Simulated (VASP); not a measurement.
A run of VASP 6.6.1 is set up as follows.

Contents of INCAR:

```
SYSTEM = SiO2
PREC = Accurate
ENCUT = 600
EDIFF = 1E-6
ISMEAR = 0
SIGMA = 0.1
LREAL = .FALSE.
LASPH = .TRUE.
NELM = 80
ALGO = Normal
ISIF = 3
LWAVE = .FALSE.
LCHARG = .FALSE.
GGA = PE
IBRION = 2
NSW = 80
EDIFFG = -0.025
```

File KPOINTS:

```
Automatic mesh
0
G
  3 3 4
  0 0 0
```

POSCAR

```
SiO2
1.0
    5.2295252955     -0.0214885495     -0.0597021254
   -2.6333722775      4.4450388385      0.0810906695
   -0.0653088078      0.0647227736      5.5147009137
Si O
3 6
Direct
    1.0010716435      0.4801074349      0.8472205538
    0.4984624134      0.4959474955      0.1724328412
    0.4848523748      0.0103675242      0.5020731055
    0.8052980713      0.5955429040     -0.0180241771
    0.2112845789      0.4361425053     -0.0191395754
    0.7822264329      0.1944085448      0.6607561511
    0.2024654081      0.7691184512      0.7046397436
    0.3917597714      0.2379843156      0.3204742418
    0.6225793057      0.7803808246      0.3295671154
```

Potentials or basis: VASP PAW PBE potentials, release 64 (Si, O).

Command:

```bash
$ cat potpaw_PBE.64/Si/POTCAR potpaw_PBE.64/O/POTCAR > POTCAR
$ mpirun -np 1 vasp_std > vasp.out
```

Estimate the space group after relaxing (to 0.05 Å).

P6_422 (No. 181).

What does it give for the relaxed cell?

a = 5.102 Å, b = 5.105 Å, c = 5.586 Å, α = 90.04°, β = 89.89°, γ = 120.03°.

What does it give for the relaxed volume?

14.00 Å³/atom.

Final structure:
```xyz
9
Lattice="5.1017 -0.0022 0.0060 -2.5527 4.4211 -0.0025 0.0046 0.0017 5.5864" Properties=species:S:1:pos:R:3 pbc="T T T"
Si   -1.2688    2.2071    4.6540
Si    1.2718    2.2098    0.9339
Si    2.5529    0.0037    2.7952
O     2.5547    2.5714    5.5887
O    -0.0027    1.8319    0.0039
O     3.5200    0.9204    3.7204
O    -0.9485    3.5012    3.7296
O     1.5855    0.9280    1.8777
O     0.9519    3.5099    1.8496
```

Caveat: the k points lie up to 0.47 Å⁻¹ apart in the final cell.

Time and hardware: the PBE cell relaxation behind this (9 atoms in its input) took 12 min of wall time on one MPI rank of Intel Xeon 6975P-C (Granite Rapids). The host was shared with other jobs.
